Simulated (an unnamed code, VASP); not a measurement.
This is a calculation of HfMoC2 for VASP 6.6.1.

The input POSCAR:

```
HfMoC2
1.0
    3.1914230000      0.0000000000      0.0000000000
    0.0000000000      3.1914230000      0.0000000000
    0.0000000000      0.0000000000      4.4851640000
Hf Mo C
1 1 2
Direct
    0.0000000000      0.0000000000      0.0000000000
    0.5000000000      0.5000000000      0.5000000000
    0.5000000000      0.5000000000      0.0000000000
    0.0000000000      0.0000000000      0.5000000000
```

The input INCAR.step1:

```
SYSTEM = HfMoC2
PREC = Accurate
ENCUT = 600
ISMEAR = -1
SIGMA = 0.05
LREAL = .FALSE.
LASPH = .TRUE.
NELM = 60
GGA = PE
ALGO = Normal
EDIFF = 1E-4
LWAVE = .TRUE.
LCHARG = .FALSE.
```

The input INCAR.step2:

```
SYSTEM = HfMoC2
PREC = Accurate
ENCUT = 600
EDIFF = 1E-7
ISMEAR = -1
SIGMA = 0.05
LREAL = .FALSE.
LASPH = .TRUE.
NELM = 60
ALGO = Normal
ISIF = 3
LWAVE = .FALSE.
LCHARG = .FALSE.
METAGGA = R2SCAN
LMIXTAU = .TRUE.
IVDW = 12
VDW_S6 = 1.0
VDW_S8 = 0.78981345
VDW_A1 = 0.49484001
VDW_A2 = 5.73083694
IBRION = 2
NSW = 60
EDIFFG = -0.01
ISTART = 1
```

File KPOINTS:

```
Automatic mesh
0
G
  8 8 6
  0 0 0
```

Potentials or basis: VASP PAW PBE potentials, release 64 (Hf_pv, Mo_sv, C).

Run with:

```bash
$ cat potpaw_PBE.64/Hf_pv/POTCAR potpaw_PBE.64/Mo_sv/POTCAR potpaw_PBE.64/C/POTCAR > POTCAR
$ cp INCAR.step1 INCAR
$ mpirun -np 1 vasp_std > vasp.out
$ cp INCAR.step2 INCAR
$ mpirun -np 1 vasp_std > vasp.out
```

**Question.** Set up the same calculation for the unnamed code. Potentials there: unnamed-code PAW.

**Answer.** As run (the cutoff follows the program's own potentials):

Contents of input.yaml:

```yaml
crystal:
  lattice:
    - [3.191423, 0.0, 0.0]
    - [0.0, 3.191423, 0.0]
    - [0.0, 0.0, 4.485164]
  atoms:
    - { symbol: Hf, position: [0.0, 0.0, 0.0] }
    - { symbol: Mo, position: [0.5, 0.5, 0.5] }
    - { symbol: C, position: [0.5, 0.5, 0.0] }
    - { symbol: C, position: [0.0, 0.0, 0.5] }
hamiltonian:
  xc: r2scan
  pseudopotentials: { kind: paw }
  dispersion: d3bj
kpoints:
  mp_grid: { grid: [8, 8, 6] }
scf:
  occupations: { method: fermi_dirac, width: 0.05 }
output:
  forces: true
  stress: true
  eigenvalues: true
relax:
  f_tol: 0.01
  max_steps: 40
  cell: { stress_tol: 0.05 }
```

Potentials or basis: unnamed-code PAW.

The run is started by

```sh
$ dft run input.yaml --threads 2 --pin off --max-ram 5632MiB --backend cpu --events-out ev --progress --plain --runs-dir out
```

Both were run:

|  | VASP | unnamed code | unnamed code less VASP |
| --- | --- | --- | --- |
| gap on the k mesh at the Fermi level, each at its own relaxed structure (eV) | none | none | - |
| relaxed volume (Å³/atom) | 11.18 | 11.19 | +0.005 |
| relaxed length of the cell vector where the two differ most in proportion (Å) | 3.179 | 3.179 | +0.0006 |

VASP's potentials were made for PBE, not for r2SCAN. A gap of «none» marks a metal or a gap that the smearing closes. VASP's potentials hold 32 valence electrons a cell and the unnamed code's 48, so a difference there can come from the potentials and not from the codes.

Spin-orbit coupling is off throughout. Noted on VASP's run: the highest band is partly filled, so the run has too few bands. Noted on the unnamed code's run: the plane-wave basis is chosen anew once the cell has moved, so the energies of steps on either side of that aren't comparable.

Time and hardware:

|  | VASP | unnamed code |
| --- | --- | --- |
| wall time | not given | 26 s |
| run on | 1 core | 2 threads |
| processor | Intel Xeon 8481C | AMD EPYC 7R43 (Zen 3) |
| launch command | `mpirun -np 1 vasp_std > vasp.out` | `dft run input.yaml --threads 2 --pin off --max-ram 5632MiB --backend cpu --events-out ev --progress --plain --runs-dir out` |

Each run was timed once on a shared host, so it is rough. The unnamed code's time covers its whole relaxation, of 5 steps. The unnamed code was a development build. These times show the scale of the cost.
